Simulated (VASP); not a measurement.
Here is a VASP 6.6.1 calculation.

File INCAR:

```
  ALGO = Normal
  EDIFF = 1E-7
  EDIFFG = -0.04
  ENCUT = 600
  GGA = PE
  GGA_COMPAT = F
  IBRION = 2
  ISIF = 3
  ISMEAR = 0
  LASPH = T
  LCHARG = F
  LREAL = F
  LWAVE = F
  NELM = 120
  NELMIN = 4
  NSW = 90
  PREC = Accurate
  SIGMA = 0.1
```

File KPOINTS:

```
k-points
0
Gamma
  4 4 4
```

POSCAR

```
HfC3
1.0
    4.4415814293      0.0000000000      0.0000000000
    0.0000000000      4.4415814293      0.0000000000
    0.0000000000      0.0000000000      4.4415814293
Hf C
2 6
Direct
    0.0000000000      0.0000000000      0.0000000000
    0.5000000000      0.5000000000      0.5000000000
    0.0000000000      0.5000000000      0.2500000000
    0.0000000000      0.5000000000      0.7500000000
    0.2500000000      0.0000000000      0.5000000000
    0.7500000000      0.0000000000      0.5000000000
    0.5000000000      0.7500000000      0.0000000000
    0.5000000000      0.2500000000      0.0000000000
```

Potentials or basis: VASP PAW PBE potentials, release 64 (Hf_pv, C).

Launch:

```sh
$ cat potpaw_PBE.64/Hf_pv/POTCAR potpaw_PBE.64/C/POTCAR > POTCAR
$ mpirun -np 1 vasp_std > vasp.out
```

(1) What does it give for the relaxed cell?

(2) Predict the relaxed volume.

(3) Predict the space group after relaxing (to 0.1 Å).

(4) Predict the band gap on the k mesh.

Results:

(1) a = 4.270 Å, b = 4.270 Å, c = 4.270 Å, α = 90.00°, β = 90.00°, γ = 90.00°.

(2) 9.73 Å³/atom.

(3) Pm-3n (No. 223).

(4) zero (bands 22 and 23 overlap by 1.57 eV).

Caveat: spin-orbit coupling is left out, which moves the levels of the heavy elements.

The PBE cell relaxation behind this (8 atoms in its input) took 75 s of wall time on one MPI rank of Intel Xeon 8481C. The host was shared with other jobs, which can slow a run.
